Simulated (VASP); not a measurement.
Input of a VASP 6.6.1 run:

The input INCAR:

```
SYSTEM = ScAsS
PREC = Accurate ; ENCUT = 520
EDIFF = 1E-6 ; ISMEAR = 0
SIGMA = 0.1 ; LREAL = .FALSE.
LASPH = .TRUE. ; NELM = 60
ALGO = Normal ; ISIF = 2
LWAVE = .FALSE. ; LCHARG = .FALSE.
GGA = PE ; NBANDS = 31
```

File KPOINTS:

```
Automatic mesh
0
G
  10 10 4
  0 0 0
```

POSCAR

```
ScAsS
1.0
    3.6425404978      0.0000000000      0.0060632526
    0.0000000000      3.9631534980      0.0000000000
   -1.6331191698      0.0000000000      8.7493502217
Sc As S
2 2 2
Direct
    0.8969611488      0.5170350106      0.7855564329
    0.1030388512      0.5170350106      0.2144435671
    0.3357423346      0.0223298725      0.7051538300
    0.6642576654      0.0223298725      0.2948461700
    0.0000000000      0.3202095474      0.5000000000
    0.5000000000      0.6005881841      0.0000000000
```

Potentials or basis: VASP PAW PBE potentials, release 64 (Sc_sv, As, S).

Command:

```sh
$ cat potpaw_PBE.64/Sc_sv/POTCAR potpaw_PBE.64/As/POTCAR potpaw_PBE.64/S/POTCAR > POTCAR
$ mpirun -np 1 vasp_std > vasp.out
```

**Question.** Estimate the pressure.

**Answer.** 0.2 GPa.

**Question.** What does it give for the largest force?

**Answer.** 0.022 eV/Å.

Forces in eV/Å, atoms in the order of the input:
```
Sc  -0.002  0.002  0.002
Sc   0.002  0.002 -0.002
As   0.014 -0.016  0.007
As  -0.014 -0.016 -0.007
S    0.000  0.018  0.000
S    0.000  0.010  0.000
```

The PBE single point behind this (6 atoms in its input) took 17 min (wall time) on one MPI rank of virtual AMD Turin. The host was shared, so the time is rough.
